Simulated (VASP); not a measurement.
# MoSeS in VASP: single point with PBEsol+D3(BJ)

Aim: the single point of MoSeS with PBEsol+D3(BJ).

All numbers are computed with VASP 6.6.1; they aren't measurements. Logs are shortened: lines on timing, memory, paths and dates and some standing lists are left out, and cuts for length are marked.

### Step 1. The cell of the first run

The cell holds a slab with vacuum, 3 atoms: a = 3.176 Å, b = 3.176 Å, c = 32.426 Å, α = 90.00°, β = 90.00°, γ = 120.00°.

### Step 2. Single point, PBEsol+D3(BJ)

File INCAR:

```
PREC     = Accurate       # precision mode
ENCUT    = 400            # plane-wave cutoff, eV
EDIFF    = 1E-6           # SCF threshold, eV
ISMEAR   = 0              # smearing method
SIGMA    = 0.04           # smearing width, eV
LREAL    = F              # projectors in reciprocal space
LASPH    = T              # aspherical terms in the spheres
NELM     = 120            # most SCF steps
ALGO     = Normal         # electronic algorithm
ISIF     = 2              # what is computed and relaxed
LWAVE    = F              # write WAVECAR
LCHARG   = T              # write CHGCAR
LDIPOL   = T            
IDIPOL   = 3            
DIPOL    = 0.5 0.5 0.720
GGA      = PS             # functional
IVDW     = 12             # dispersion correction
LELF     = T              # ELF
LVHAR    = T            
LVACPOTAV= T            
NBANDS   = 20             # bands
GGA_COMPAT= F            
NELMDL   = -8
```

File KPOINTS:

```
regular mesh
0
Gamma
  12 12 1
```

File POSCAR:

```
MoSeS
1.0
    3.1756097406      0.0000000000      0.0000000000
   -1.5878048703      2.7501587078      0.0000000000
    0.0000000000      0.0000000000     32.4256926524
S Mo Se
1 1 1
Direct
    0.6666666667      0.3333333333      0.6697867792
    0.0000000000      1.0000000000      0.7181656772
    0.6666666667      0.3333333333      0.7707438928
```

Potentials or basis: VASP PAW PBE potentials, release 64 (S, Mo_sv, Se).

The run is started by

```bash
$ cat potpaw_PBE.64/S/POTCAR potpaw_PBE.64/Mo_sv/POTCAR potpaw_PBE.64/Se/POTCAR > POTCAR
$ mpirun -np 1 vasp_std > vasp.out
```

OUTCAR:

```text
PREC = Accurate
   ENCUT = 400
   EDIFF = 1E-6
   ISMEAR = 0
   LREAL = F
   LASPH = T
   NELM = 120
   ISIF = 2
   GGA = PS
   IVDW = 12
   NELMDL = -8
 IVDW          = 12

 ion  position               nearest neighbor table
   1  0.667  0.333  0.670-   2 2.41   2 2.41   2 2.41
   2  0.000  0.000  0.718-   1 2.41   1 2.41   1 2.41   3 2.50   3 2.50   3 2.50
   3  0.667  0.333  0.771-   2 2.50   2 2.50   2 2.50

  LATTYP: Found a hexagonal cell.
 ALAT       =     3.1756097406
 C/A-ratio  =    10.2108556470

  Lattice vectors:

 A1 = (   3.1756097406,   0.0000000000,   0.0000000000)
 A2 = (  -1.5878048703,   2.7501587078,   0.0000000000)
 A3 = (   0.0000000000,   0.0000000000,  32.4256926524)

Analysis of symmetry for initial positions (statically):
=====================================================================
 Subroutine PRICEL returns:
 Original cell was already a primitive cell.

 Routine SETGRP: Setting up the symmetry group for a
 hexagonal supercell.

 Subroutine GETGRP returns: Found  6 space group operations
 (whereof  6 operations were pure point group operations)
 out of a pool of 24 trial point group operations.

The static configuration has the point symmetry C_3v.

Analysis of symmetry for dynamics (positions and initial velocities):
=====================================================================
 Subroutine PRICEL returns:
 Original cell was already a primitive cell.

 Routine SETGRP: Setting up the symmetry group for a
 hexagonal supercell.

 Subroutine GETGRP returns: Found  6 space group operations
 (whereof  6 operations were pure point group operations)
 out of a pool of 24 trial point group operations.

The dynamic configuration has the point symmetry C_3v.

 Subroutine INISYM returns: Found  6 space group operations
 (whereof  6 operations are pure point group operations),
 and found     1 'primitive' translations

----------------------------------------------------------------------------------------

                                     Primitive cell

  volume of cell :     283.1875

  direct lattice vectors                    reciprocal lattice vectors
     3.175609741  0.000000000  0.000000000     0.314900155  0.181807689  0.000000000
    -1.587804870  2.750158708  0.000000000     0.000000000  0.363615379  0.000000000
     0.000000000  0.000000000 32.425692652     0.000000000  0.000000000  0.030839742

  length of vectors
     3.175609741  3.175609741 32.425692652     0.363615379  0.363615379  0.030839742

  position of ions in fractional coordinates (direct lattice)
     0.666666667  0.333333333  0.669786779
     0.000000000  0.000000000  0.718165677
     0.666666667  0.333333333  0.770743893

  ion indices of the primitive-cell ions
   primitive index   ion index
                 1           1
                 2           2
                 3           3

----------------------------------------------------------------------------------------

 KPOINTS: regular mesh

Automatic generation of k-mesh.
 Grid dimensions read from file:
 generate k-points for:   12   12    1

 Generating k-lattice:

  Cartesian coordinates                     Fractional coordinates (reciprocal lattice)
     0.026241680  0.015150641  0.000000000     0.083333333 -0.000000000  0.000000000
     0.000000000  0.030301282  0.000000000     0.000000000  0.083333333  0.000000000
     0.000000000  0.000000000  0.030839742     0.000000000  0.000000000  1.000000000

  Length of vectors
     0.030301282  0.030301282  0.030839742

  Shift w.r.t. Gamma in fractional coordinates (k-lattice)
     0.000000000  0.000000000  0.000000000

 Subroutine IBZKPT returns following result:
 ===========================================

 Found     19 irreducible k-points:

 Following reciprocal coordinates:
            Coordinates               Weight
  0.000000  0.000000  0.000000      1.000000
  0.083333 -0.000000  0.000000      6.000000
  0.166667 -0.000000  0.000000      6.000000
  0.250000 -0.000000  0.000000      6.000000
  0.333333  0.000000  0.000000      6.000000
  0.416667 -0.000000  0.000000      6.000000
[... 11 lines left out ...]
  0.333333  0.250000  0.000000     12.000000
  0.333333  0.333333  0.000000      2.000000
   k-points           NKPTS =     19   k-points in BZ     NKDIM =     19   number of bands    NBANDS=     20
   number of dos      NEDOS =    301   number of ions     NIONS =      3
   total plane-waves  NPLWV = 124416
   dimension x,y,z NGX =    24 NGY =   24 NGZ =  216
   dimension x,y,z NGXF=    48 NGYF=   48 NGZF=  432
   ions per type =               1   1   1
   NGX,Y,Z   is equivalent  to a cutoff of  12.56, 12.56, 11.07 a.u.
   NGXF,Y,Z  is equivalent  to a cutoff of  25.13, 25.13, 22.15 a.u.
 SYSTEM =  unknown system
   PREC   = accura    normal or accurate (medium, high low for compatibility)
   ISTART =      0    job   : 0-new  1-cont  2-samecut
   ICHARG =      2    charge: 1-file 2-atom 10-const
   ISPIN  =      1    spin polarized calculation?
   LNONCOLLINEAR =      F non collinear calculations
   LSORBIT =      F    spin-orbit coupling
   LASPH  =      T    aspherical Exc in radial PAW
   ENCUT  =  400.0 eV  29.40 Ry    5.42 a.u.   5.18  5.18 52.88*2*pi/ulx,y,z
   NELM   =    120;   NELMIN=  2; NELMDL= -8     # of ELM steps
   EDIFF  = 0.1E-05   stopping-criterion for ELM
   LREAL  =      F    real-space projection
   EDIFFG = 0.1E-04   stopping-criterion for IOM
   NSW    =      0    number of steps for IOM
   IBRION =     -1    ionic relax: 0-MD 1-quasi-New 2-CG
   NFREE  =      0    steps in history (QN), initial steepest desc. (CG)
   ISIF   =      2    stress and relaxation
   ISYM   =      2    0-nonsym 1-usesym 2-fastsym
   POTIM  = 0.5000    time-step for ionic-motion
   TEBEG  =    0.0;   TEEND  =   0.0 temperature during run
   PSTRESS=    0.0 pullay stress
   NELECT =      26.0000    total number of electrons
   NUPDOWN=      -1.0000    fix difference up-down
   EMIN   =  10.00;   EMAX   =-10.00  energy-range for DOS
   EFERMI =   0.00;   METHOD = LEGACY
   ISMEAR =     0;   SIGMA  =   0.04  broadening in eV -4-tet -1-fermi 0-gaus
   EFERMI_NEDOS =   21; number of points for ismear=-14 and -15
   IALGO  =     38    algorithm
   IMIX   =      4    mixing-type and parameters
     AMIX     =   0.40;   BMIX     =  1.00
     AMIX_MAG =   1.60;   BMIX_MAG =  1.00
  volume/ion in A,a.u.               =      94.40       637.01
  Fermi-wavevector in a.u.,A,eV,Ry     =   0.738541  1.395640  7.421198  0.545443
  Thomas-Fermi vector in A             =   1.832488
   LORBIT       =      0    0 simple, 1 ext, 2 COOP (PROOUT), +10 PAW based schemes
   GGA     = PS    functional components
   LHFCALC =     F    Hartree Fock is set to
   AEXX    =    0.0000 exact exchange contribution
   IVDW    =    12    specifies the selected vdW correction
   LEPSILON=     F    determine dielectric tensor
   LRPA    =     F    only Hartree local field effects (RPA)
 non-spin polarized calculation
 Gauss-broadening in eV      SIGMA  =   0.04
  energy-cutoff  :      400.00
  volume of cell :      283.19
 maximum number of plane-waves:      5183
 NGX is ok and might be reduce to    24
   NGX = 11   NGY = 11   NGZ =105

 number of electron      26.0000000 magnetization

 dipolmoment           0.000000      0.000000     -0.033003 electrons x Angstroem

 Free energy of the ion-electron system (eV)
  ---------------------------------------------------
  ext. energy  EPLUGINS =         0.00000000
  ---------------------------------------------------
  free energy    TOTEN  =       -22.46313011 eV

  energy without entropy =      -22.46313011  energy(sigma->0) =      -22.46313011

 E-fermi :  -2.8570     XC(G=0):  -2.4888

 val. band max:       -3.1951575934   @ k =   0.3333   0.3333   0.0000
 cond. band min:      -1.5331543211   @ k =   0.1667   0.1667   0.0000
 fundamental gap:      1.6620032723
 Fermi energy:        -2.8570402471

 k-point     1 :       0.0000    0.0000    0.0000
  band No.  band energies     occupation
      1     -63.8696      2.00000
      2     -38.1017      2.00000
      3     -37.8228      2.00000
      4     -37.8228      2.00000
      5     -17.6518      2.00000
      6     -16.2976      2.00000
[... 12 lines left out ...]
     19       2.2315      0.00000
     20       2.3793      0.00000

 k-point     2 :       0.0833   -0.0000    0.0000
  band No.  band energies     occupation
      1     -63.8670      2.00000
      2     -38.0965      2.00000
      3     -37.8490      2.00000
      4     -37.8287      2.00000
      5     -17.5447      2.00000
      6     -16.2414      2.00000
[... 12 lines left out ...]
     19       2.3807      0.00000
     20       2.5345      0.00000

 k-point     3 :       0.1667   -0.0000    0.0000
  band No.  band energies     occupation
      1     -63.8598      2.00000
      2     -38.0819      2.00000
      3     -37.9202      2.00000
      4     -37.8450      2.00000
      5     -17.2377      2.00000
      6     -16.0808      2.00000
[... 12 lines left out ...]
     19       2.7968      0.00000
     20       2.9422      0.00000

 k-point     4 :       0.2500   -0.0000    0.0000
  band No.  band energies     occupation
      1     -63.8501      2.00000
      2     -38.0621      2.00000
      3     -38.0165      2.00000
      4     -37.8672      2.00000
      5     -16.7762      2.00000
      6     -15.8414      2.00000
[... 314 lines left out ...]
 k-point    18 :       0.3333    0.2500    0.0000
  band No.  band energies     occupation
      1     -63.8269      2.00000
      2     -38.1386      2.00000
      3     -38.0223      2.00000
      4     -38.0149      2.00000
      5     -15.4184      2.00000
      6     -15.0824      2.00000
[... 12 lines left out ...]
     19       4.7410      0.00000
     20       5.8291      0.00000

 k-point    19 :       0.3333    0.3333    0.0000
  band No.  band energies     occupation
      1     -63.8256      2.00000
      2     -38.1090      2.00000
      3     -38.0676      2.00000
      4     -38.0122      2.00000
      5     -15.3345      2.00000
      6     -15.0208      2.00000
[... 12 lines left out ...]
     19       3.9101      0.00000
     20       6.1960      0.00000

------------------------ aborting loop because EDIFF is reached ----------------------------------------

 vacuum level on the upper side and lower side of the slab       (xc-potential included)        -0.333         0.111

 Edisp (eV)   -0.80865

 E8    (eV) :    -0.5418

  FORCE on cell =-STRESS in cart. coord.  units (eV):
  Direction    XX          YY          ZZ          XY          YZ          ZX
  --------------------------------------------------------------------------------------
  -------------------------------------------------------------------------------------
  Total      -0.41993    -0.41993    -1.12064     0.00000    -0.00000     0.00000
  in kB      -2.37582    -2.37582    -6.34018     0.00000    -0.00000     0.00000
  external pressure =       -3.70 kB  Pullay stress =        0.00 kB

 VOLUME and BASIS-vectors are now :
 -----------------------------------------------------------------------------
  energy-cutoff  :      400.00
  volume of cell :      283.19
      direct lattice vectors                 reciprocal lattice vectors
     3.175609741  0.000000000  0.000000000     0.314900155  0.181807689  0.000000000
    -1.587804870  2.750158708  0.000000000     0.000000000  0.363615379  0.000000000
     0.000000000  0.000000000 32.425692652     0.000000000  0.000000000  0.030839742

 POSITION                                       TOTAL-FORCE (eV/Angst)
 -----------------------------------------------------------------------------------
      1.58780      0.91672     21.71830        -0.000000      0.000000      0.616666
      0.00000      0.00000     23.28702        -0.000000      0.000000     -0.595048
      1.58780      0.91672     24.99190         0.000000     -0.000000     -0.021618
 -----------------------------------------------------------------------------------
    total drift:                               -0.000000      0.000000      0.000183

  FREE ENERGIE OF THE ION-ELECTRON SYSTEM (eV)
  ---------------------------------------------------
  free  energy   TOTEN  =       -23.2717826284 eV

  energy  without entropy=      -23.2717826284  energy(sigma->0) =      -23.27178263

 vacuum level on the upper side and lower side of the slab         2.058         2.742
```

It took 2.6 min on 1 thread of Intel Xeon 8481C, shared host; peak memory 0.37 GiB.

What came out:

```yaml
Free_energy: -23.2718 eV
Largest_force: 0.617 eV/Å
Band_gap_on_the_k_mesh: 1.66 eV (least direct gap 1.83 eV)
Dispersion_energy_per_atom: -0.270 eV
Ionisation_potential_of_the_upper_face: 5.25 eV
```

Forces on the atoms (eV/Å):
```
S    0.000  0.000  0.617
Mo   0.000  0.000 -0.595
Se   0.000  0.000 -0.022
```

Levels at points of the mesh, in eV from the valence-band top:
```csv
k point,band 10,band 11,band 12,band 13,band 14,band 15,band 16,band 17
"(0.00, 0.00, 0.00)",-2.13,-1.08,-1.08,-0.31,2.92,2.92,3.37,3.37
"(0.50, 0.00, 0.00)",-2.93,-2.07,-0.72,-0.58,2.33,2.67,3.76,4.30
```

Caveat: the PAW data sets were made with another functional, which shifts forces and pressure a little.
